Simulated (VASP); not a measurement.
# Si16O (a cell with a defect) in VASP: a series of runs, part 2 of 2

VASP 6.6.1.

## Step 3: Single point, PBE, collinear spin, ferromagnetic start

Input file INCAR:

```
  PREC = Accurate
  ENCUT = 520
  EDIFF = 1E-6
  ISMEAR = 0
  SIGMA = 0.02
  LREAL = F
  LASPH = T
  NELM = 200
  ALGO = Normal
  ISIF = 2
  LWAVE = F
  LCHARG = F
  ISPIN = 2
  MAGMOM = 0 0 0 0 0 0 0 0 0 0 0 0 0 0 0 0 1
  LORBIT = 11
  GGA = PE
  NBANDS = 53
  GGA_COMPAT = F
```

Input file KPOINTS:

```
Automatic mesh
0
Gamma
  2 2 2
```

Input file POSCAR:

```
Si16O
1.0
    0.0000000000      5.4300000000      5.4300000000
    5.4300000000      0.0000000000      5.4300000000
    5.4300000000      5.4300000000      0.0000000000
Si O
16 1
Direct
   -0.0191105802      0.0277296493     -0.0015437618
    0.1217800449      0.1385355372      0.1209210403
    0.0126811056     -0.0008449343      0.4950040672
    0.1242950581      0.1335456150      0.6224668428
   -0.0030124471      0.5134168341     -0.0075752440
    0.0710744811      0.6541709637      0.1489762409
    0.0436465740      0.4989749008      0.5053187419
    0.1755925380      0.6260867969      0.6173724607
    0.4962842744      0.0075410424     -0.0008852820
    0.6053995087      0.1470609951      0.1245492034
    0.4936993750      0.0127701028      0.4979990052
    0.6372034925      0.1182917043      0.6249474901
    0.4426133522      0.5201247974      0.0367079709
    0.6212111520      0.6326660456      0.1206341785
    0.5471252750      0.4918436136      0.4920282986
    0.5743483791      0.6473387425      0.6655986237
    0.8089458269      0.5733939135      0.6865121336
```

Potentials or basis: VASP PAW PBE potentials, release 64 (Si, O).

Command:

```sh
$ cat potpaw_PBE.64/Si/POTCAR potpaw_PBE.64/O/POTCAR > POTCAR
$ mpirun -np 1 vasp_std > vasp.out
```

OUTCAR:

```text
PREC = Accurate
   ENCUT = 520
   EDIFF = 1E-6
   ISMEAR = 0
   LREAL = F
   LASPH = T
   NELM = 200
   ISIF = 2
   ISPIN = 2
   LORBIT = 11
   GGA = PE

 ion  position               nearest neighbor table
   1  0.981  0.028  0.998-   2 2.35   6 2.35  10 2.35   4 2.36
   2  0.122  0.139  0.121-   3 2.35   9 2.35   1 2.35   5 2.35
   3  0.013  0.999  0.495-   4 2.34   2 2.35  12 2.35   8 2.36
   4  0.124  0.134  0.622-   7 2.32  11 2.32   3 2.34   1 2.36
   5  0.997  0.513  0.992-   2 2.35   6 2.35  14 2.36   8 2.38
   6  0.071  0.654  0.149-   7 2.32  13 2.33   5 2.35   1 2.35
   7  0.044  0.499  0.505-  17 1.66   4 2.32   6 2.32   8 2.33  16 2.94
   8  0.176  0.626  0.617-   7 2.33  15 2.33   3 2.36   5 2.38
   9  0.496  0.008  0.999-  10 2.35   2 2.35  12 2.35  14 2.35
  10  0.605  0.147  0.125-  11 2.34   9 2.35   1 2.35  13 2.36
  11  0.494  0.013  0.498-  16 2.32   4 2.32  10 2.34  12 2.36
  12  0.637  0.118  0.625-   9 2.35  15 2.35   3 2.35  11 2.36
  13  0.443  0.520  0.037-  16 2.33   6 2.33  10 2.36  14 2.38
  14  0.621  0.633  0.121-   9 2.35  15 2.35   5 2.36  13 2.38
  15  0.547  0.492  0.492-  16 2.32   8 2.33  14 2.35  12 2.35
  16  0.574  0.647  0.666-  17 1.66  11 2.32  15 2.32  13 2.33   7 2.94
  17  0.809  0.573  0.687-   7 1.66  16 1.66

  LATTYP: Found a face centered cubic cell.
[... 1037 lines left out ...]
  energy-cutoff  :      520.00
  volume of cell :      320.21
      direct lattice vectors                 reciprocal lattice vectors
     0.000000000  5.430000000  5.430000000    -0.092081031  0.092081031  0.092081031
     5.430000000  0.000000000  5.430000000     0.092081031 -0.092081031  0.092081031
     5.430000000  5.430000000  0.000000000     0.092081031  0.092081031 -0.092081031

 POSITION                                       TOTAL-FORCE (eV/Angst)
 -----------------------------------------------------------------------------------
      5.57219     10.74785      5.47680        -0.000294     -0.000807      0.000966
      1.40885      1.31787      1.41351         0.000142      0.000479      0.000199
      8.11328      2.75673      5.49427        -0.000193      0.001110      0.000800
      4.10515      4.05492      1.40007        -0.000925     -0.001053      0.003056
      8.17672     10.80251      8.20150         0.000101     -0.000953     -0.001098
      4.36109      1.19488      3.93808        -0.002594      0.004914      0.001211
[... 9 lines left out ...]
      7.12925      6.73291      6.63376         0.025279     -0.044353     -0.035908
      6.84129      8.12034      7.50610         0.022644      0.024750      0.000343
 -----------------------------------------------------------------------------------
    total drift:                                0.000309      0.000605     -0.000025

  FREE ENERGIE OF THE ION-ELECTRON SYSTEM (eV)
  ---------------------------------------------------
  free  energy   TOTEN  =       -92.6890208097 eV

  energy  without entropy=      -92.6890208097  energy(sigma->0) =      -92.68902081

 total charge

# of ion       s       p       d       tot
------------------------------------------
    1        0.740   0.949   0.000   1.689
    2        0.738   0.960   0.000   1.698
    3        0.739   0.954   0.000   1.693
    4        0.744   0.977   0.000   1.721
    5        0.744   0.937   0.000   1.681
    6        0.745   0.969   0.000   1.714
[... 9 lines left out ...]
   16        0.742   0.945   0.000   1.687
   17        1.576   3.598   0.000   5.174
--------------------------------------------------
tot         13.462  18.889   0.000  32.351

 magnetization (x)

# of ion       s       p       d       tot
------------------------------------------
    1       -0.000  -0.000   0.000  -0.000
    2        0.000   0.000   0.000   0.000
    3       -0.000  -0.000   0.000  -0.000
    4       -0.000  -0.000   0.000  -0.000
    5        0.000  -0.000   0.000  -0.000
    6       -0.000  -0.000   0.000  -0.000
[... 9 lines left out ...]
   16        0.000   0.000   0.000   0.000
   17       -0.000  -0.000   0.000  -0.000
--------------------------------------------------
tot         -0.000  -0.000   0.000  -0.000
```

OSZICAR:

```text
N       E                     dE             d eps       ncg     rms          rms(c)
DAV:   1     0.193040560385E+03    0.19304E+03   -0.27078E+04  1696   0.109E+03
DAV:   2    -0.755048289740E+02   -0.26855E+03   -0.25286E+03  2066   0.176E+02
DAV:   3    -0.951404810377E+02   -0.19636E+02   -0.19382E+02  2137   0.446E+01
DAV:   4    -0.955153788539E+02   -0.37490E+00   -0.37368E+00  2152   0.735E+00
DAV:   5    -0.955227302107E+02   -0.73514E-02   -0.73479E-02  2134   0.995E-01    0.177E+01
DAV:   6    -0.929134962152E+02    0.26092E+01   -0.77995E+00  2376   0.136E+01    0.101E+01
DAV:   7    -0.927820742055E+02    0.13142E+00   -0.32346E+00  1912   0.565E+00    0.476E+00
DAV:   8    -0.926906166293E+02    0.91458E-01   -0.67997E-01  2352   0.388E+00    0.224E+00
DAV:   9    -0.926886421750E+02    0.19745E-02   -0.15414E-01  1944   0.158E+00    0.823E-01
DAV:  10    -0.926852253905E+02    0.34168E-02   -0.90988E-02  2064   0.118E+00    0.326E-01
DAV:  11    -0.926884807355E+02   -0.32553E-02   -0.15584E-02  1976   0.432E-01    0.265E-01
DAV:  12    -0.926888731207E+02   -0.39239E-03   -0.13505E-03  2192   0.165E-01    0.131E-01
DAV:  13    -0.926889785978E+02   -0.10548E-03   -0.11763E-03  2056   0.131E-01    0.433E-02
DAV:  14    -0.926890156485E+02   -0.37051E-04   -0.80963E-05  2064   0.396E-02    0.169E-02
DAV:  15    -0.926890180805E+02   -0.24320E-05   -0.61956E-06  2192   0.128E-02    0.705E-03
DAV:  16    -0.926890201457E+02   -0.20651E-05   -0.43364E-06  1936   0.740E-03    0.311E-03
DAV:  17    -0.926890208097E+02   -0.66407E-06   -0.87387E-07  1424   0.503E-03
   1 F= -.92689021E+02 E0= -.92689021E+02  d E =-.142066E-18  mag=     0.0000
```

stdout:

```text
POSCAR found type information on POSCAR SiO
 POSCAR found :  2 types and      17 ions
 scaLAPACK will be used
 -----------------------------------------------------------------------------
|                                                                             |
|                                                                             |
|     You have a (more or less) 'large supercell' and for larger cells it     |
|     might be more efficient to use real-space projection operators.         |
|     Therefore, try LREAL= Auto in the INCAR file.                           |
|     Mind: For very accurate calculation, you might also keep the            |
|     reciprocal projection scheme (i.e. LREAL=.FALSE.).                      |
|                                                                             |
 -----------------------------------------------------------------------------

 LDA part: xc-table for (Slater+PW92), standard interpolation
 POSCAR, INCAR and KPOINTS ok, starting setup
 FFT: planning ... GRIDC
 FFT: planning ... GRID_SOFT
 FFT: planning ... GRID
 WAVECAR not read
 entering main loop
```

It took 10 min on 1 thread of Oxide Virtual Turin-like, shared host; peak memory 0.71 GiB.

What came out:

```
Free energy                                           : -92.6890 eV
Pressure                                              : 4.3 GPa
Largest force                                         : 0.064 eV/Å
Band gap on the k mesh                                : 0.49 eV
Net moment                                            : 0.00 μB per cell
Valence electrons inside the program's atomic spheres : Si 1.69, 1.70, 1.72, 1.68, 1.71 (each value once); O 5.17
```

Forces in eV/Å, atoms in the order of the input:
```
Si   0.000 -0.001  0.001
Si   0.000  0.000  0.000
Si   0.000  0.001  0.001
Si  -0.001 -0.001  0.003
Si   0.000 -0.001 -0.001
Si  -0.003  0.005  0.001
Si  -0.046  0.025  0.037
Si  -0.002 -0.003 -0.003
Si   0.000  0.000  0.001
Si   0.001  0.001  0.000
Si   0.000 -0.001 -0.005
Si   0.001  0.000  0.000
Si  -0.002 -0.002  0.001
Si  -0.001 -0.001  0.001
Si   0.005 -0.002  0.000
Si   0.025 -0.044 -0.036
O    0.023  0.025  0.000
```

Caveat: the k points lie up to 0.50 Å⁻¹ apart.
